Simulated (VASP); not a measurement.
The system is Mg5Cd11O16.

```xyz
64
Lattice="9.0859 0.0000 0.0000 0.0000 9.0859 0.0000 0.0000 0.0000 9.0859" Properties=species:S:1:pos:R:3 pbc="T T T"
O     2.2695    0.0092    9.0742
O     2.2543    9.0553    4.5554
O     2.2771    4.5418    0.0043
O     2.2819    4.5572    4.5527
O     6.8020    9.0815    0.0350
O     6.7890    9.0796    4.5805
O     6.8211    4.5325    0.0207
O     6.8597    4.5259    4.5582
O     0.0024    2.2514    9.0677
O     0.0090    2.2789    4.5670
O     0.0056    6.8111    9.0603
O     9.0768    6.7908    4.5492
O     4.5952    2.2481    9.0630
O     4.5404    2.2834    4.4973
O     4.5635    6.8078    0.0225
O     4.5648    6.7903    4.5760
O     9.0647    9.0558    2.2493
O     0.0002    0.0134    6.8273
O     9.0656    4.5466    2.2407
O     9.0599    4.5418    6.8133
O     4.4955    0.0243    2.2688
O     4.5234    9.0571    6.7816
O     4.5439    4.5168    2.2816
O     4.5399    4.5329    6.8015
O     2.2630    2.2563    2.2406
O     2.2629    2.2709    6.8366
O     2.2895    6.7708    2.2211
O     2.3034    6.8108    6.8141
O     6.8239    2.2394    2.2346
O     6.8167    2.2811    6.8190
O     6.8033    6.8340    2.2892
O     6.8398    6.8291    6.8025
Cd    0.0197    0.0307    0.0321
Cd    0.0278    9.0193    4.5452
Cd    9.0636    4.5643    9.0732
Cd    0.0115    4.5348    4.5183
Cd    4.5569    0.0120    9.0681
Cd    4.5367    0.0344    4.5302
Cd    2.2498    2.2733    4.5545
Cd    2.2515    6.7956    0.0126
Cd    2.2683    6.8289    4.5287
Cd    6.8210    2.2530    9.0473
Cd    6.7739    2.2596    4.5508
Cd    6.8386    6.8264    9.0627
Cd    2.2766    0.0077    2.2875
Cd    2.2594    0.0580    6.8074
Cd    2.2668    4.5172    2.2549
Cd    6.8100    0.0091    2.2850
Cd    6.7776    0.0042    6.7984
Cd    6.8138    4.5639    2.2647
Cd    6.8284    4.5357    6.8364
Cd    9.0808    2.2621    2.2215
Cd    9.0578    6.8322    2.2773
Cd    4.5405    2.2672    6.7974
Mg    4.4955    4.5444    0.0063
Mg    4.5292    4.5238    4.5532
Mg    2.3116    2.2681    9.0748
Mg    6.8243    6.8227    4.5539
Mg    2.2486    4.5478    6.7963
Mg    9.0572    2.3288    6.8295
Mg    9.0766    6.8169    6.8293
Mg    4.5409    2.3078    2.3104
Mg    4.5421    6.7965    2.2361
Mg    4.5270    6.7991    6.8536
```

* Program: VASP 6.6.1
* Task: relaxation of volume and atoms at fixed shape
* Functional: PBEsol
* Potentials or basis: VASP PAW PBE potentials, release 64 (O, Cd, Mg)
* Cutoff: 600 eV
* k mesh: 1 × 1 × 1, shifted
* Occupations: fermi-dirac, width 0.05 eV
* Spin: no spin polarisation

At the start: pressure 6.4 GPa; volume 11.72 Å³/atom.

Task: How do energy, volume and symmetry change on relaxing?

Result: Over 40 steps the energy falls by 56.5 meV/atom and the volume is 12.03 Å³/atom (+2.6 %); space group P1 (No. 1, to 0.1 Å) before and after.

The path:
```tsv
step	energy change (eV)	largest force (eV/Å)	pressure (GPa)	volume (Å³)
1	0.0000	2.5478	6.37	750.08
2	-2.1749	0.8439	-5.01	801.82
3	-2.2097	1.0132	-3.89	795.47
4	-3.2002	0.4779	-1.13	776.31
5	-3.3676	0.4139	0.81	764.96
6	-3.5206	0.2249	0.11	768.29
7	-3.5439	0.2049	-0.24	770.15
8	-3.5720	0.1179	0.16	768.13
9	-3.5781	0.0924	0.50	766.49
10	-3.5901	0.0909	-0.24	770.35
11	-3.5903	0.0857	-0.15	769.89
12	-3.5963	0.0584	-0.03	769.20
13	-3.5974	0.0644	0.06	768.68
14	-3.6004	0.0469	-0.01	769.02
15	-3.6011	0.0485	-0.05	769.25
16	-3.6029	0.0419	0.06	768.66
17	-3.6031	0.0369	0.15	768.22
18	-3.6040	0.0356	0.07	768.67
19	-3.6043	0.0361	0.00	769.02
20	-3.6041	0.0432	-0.13	769.72
21	-3.6044	0.0369	-0.04	769.22
22	-3.6053	0.0370	-0.03	769.18
23	-3.6061	0.0370	-0.02	769.10
24	-3.6061	0.0377	-0.02	769.08
25	-3.6067	0.0381	0.02	768.90
26	-3.6073	0.0413	0.11	768.50
27	-3.6077	0.0414	0.07	768.70
28	-3.6085	0.0432	-0.04	769.30
29	-3.6081	0.0464	-0.26	770.49
30	-3.6087	0.0432	-0.12	769.73
31	-3.6091	0.0431	-0.11	769.68
32	-3.6103	0.0391	-0.07	769.55
33	-3.6111	0.0628	0.00	769.29
34	-3.6123	0.0604	0.03	769.17
35	-3.6132	0.0593	0.10	768.90
36	-3.6147	0.0462	-0.06	769.81
37	-3.6149	0.0449	-0.12	770.15
38	-3.6164	0.0326	0.00	769.53
39	-3.6167	0.0306	0.09	769.09
40	-3.6177	0.0300	-0.01	769.62
```

Final structure:
```
O Cd Mg
1.0
     9.16414    0.00000    0.00000
     0.00000    9.16414    0.00000
     0.00000    0.00000    9.16414
O Cd Mg
32 22 10
Direct
  0.25184 0.02002 0.99798
  0.25061 0.00173 0.49991
  0.26423 0.48864 0.98677
  0.26547 0.49980 0.51404
  0.74908 0.00050 0.00004
  0.74767 0.98446 0.50031
  0.73132 0.49852 0.99868
  0.73375 0.51051 0.50131
  0.01482 0.25324 0.98574
  0.00050 0.25149 0.51691
  0.99829 0.74768 0.98577
  0.98310 0.74649 0.51354
  0.48879 0.26585 0.01000
  0.50060 0.26640 0.48648
  0.49929 0.73288 0.00202
  0.50985 0.73448 0.50158
  0.99967 0.00255 0.24978
  0.00297 0.97986 0.75003
  0.00017 0.49747 0.25019
  0.01565 0.50389 0.74996
  0.49850 0.97901 0.24931
  0.49832 0.98289 0.75003
  0.49740 0.50408 0.25153
  0.48774 0.51015 0.75004
  0.26509 0.25281 0.23521
  0.23936 0.26382 0.76123
  0.25896 0.74934 0.24977
  0.25025 0.73547 0.74956
  0.73086 0.24920 0.24955
  0.77054 0.25001 0.75028
  0.73777 0.74843 0.26501
  0.74238 0.74677 0.73739
  0.00187 0.00208 0.99582
  0.99767 0.99819 0.50380
  0.00417 0.50008 0.99700
  0.99968 0.50139 0.50308
  0.49851 0.99980 0.00152
  0.50076 0.99651 0.49769
  0.25191 0.25366 0.50078
  0.25261 0.74848 0.99697
  0.25228 0.74780 0.50190
  0.74832 0.25147 0.99942
  0.74849 0.25093 0.50025
  0.74605 0.74819 0.99764
  0.25326 0.00269 0.24753
  0.24900 0.00074 0.75085
  0.25277 0.50061 0.24784
  0.74526 0.99827 0.25146
  0.75243 0.99622 0.74869
  0.74513 0.50109 0.25111
  0.74791 0.50122 0.74905
  0.00259 0.24951 0.24721
  0.99557 0.75081 0.25300
  0.49660 0.25509 0.75113
  0.49456 0.50188 0.99623
  0.49904 0.50476 0.50101
  0.25423 0.25678 0.99639
  0.74324 0.74566 0.50338
  0.25454 0.50152 0.75172
  0.00752 0.26532 0.75267
  0.00368 0.74485 0.74719
  0.49706 0.26960 0.24655
  0.50185 0.74314 0.25234
  0.50078 0.74146 0.74430
```

Caveat: the k points lie up to 0.69 Å⁻¹ apart in the final cell; the PAW data sets were made with another functional, which shifts forces and pressure a little.

The PBEsol cell relaxation behind this (64 atoms in its input) took 36 min of wall time on one NVIDIA H100 GPU, with one MPI rank of Intel Xeon Platinum 8481C (Sapphire Rapids). Launch command: `mpirun -np 1 vasp_std > vasp.out`. The host and GPU were shared with other jobs.
